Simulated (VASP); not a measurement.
A run of VASP 6.6.1 is set up as follows.

Contents of INCAR:

```
SYSTEM = NiO
ALGO = Normal
EDIFF = 1E-7
EDIFFG = -0.01
ENCUT = 520
GGA = PE
GGA_COMPAT = .False.
IBRION = 2
ISIF = 2
ISMEAR = -1
ISPIN = 2
LASPH = .True.
LCHARG = .False.
LDAU = .True.
LDAUJ = 0 0
LDAUL = 2 -1
LDAUPRINT = 1
LDAUTYPE = 2
LDAUU = 3 0
LMAXMIX = 4
LORBIT = 11
LREAL = .False.
LWAVE = .False.
MAGMOM = 1.7 -1.7 0 0
NELM = 200
NELMIN = 4
NSW = 50
PREC = Accurate
SIGMA = 0.1
```

Contents of KPOINTS:

```
k-points
0
Gamma
  3 3 3
  0 0 0
```

Contents of POSCAR:

```
NiO
1.0
    4.1840000000      2.0920000000      2.0920000000
    2.0920000000      4.1840000000      2.0920000000
    2.0920000000      2.0920000000      4.1840000000
Ni O
2 2
Direct
    0.0000000000      0.0000000000      0.0000000000
    0.5000000000      0.5000000000      0.5000000000
    0.2831000000      0.2357000000      0.2667000000
    0.7489000000      0.7487000000      0.7522000000
```

Potentials or basis: VASP PAW PBE potentials, release 64 (Ni, O).

Launch:

```sh
$ cat potpaw_PBE.64/Ni/POTCAR potpaw_PBE.64/O/POTCAR > POTCAR
$ mpirun -np 1 vasp_std > vasp.out
```

(1) Predict the band gap on the k mesh.

(2) Predict the net moment.

Results:

(1) 2.80 eV.

(2) 0.00 μB per cell.

Caveat: the k points lie up to 0.83 Å⁻¹ apart.

Timing: the PBE+U relaxation behind this (4 atoms in its input) needed 9.8 min of wall time on one MPI rank of virtual AMD Turin. The host was shared, so the time is rough.
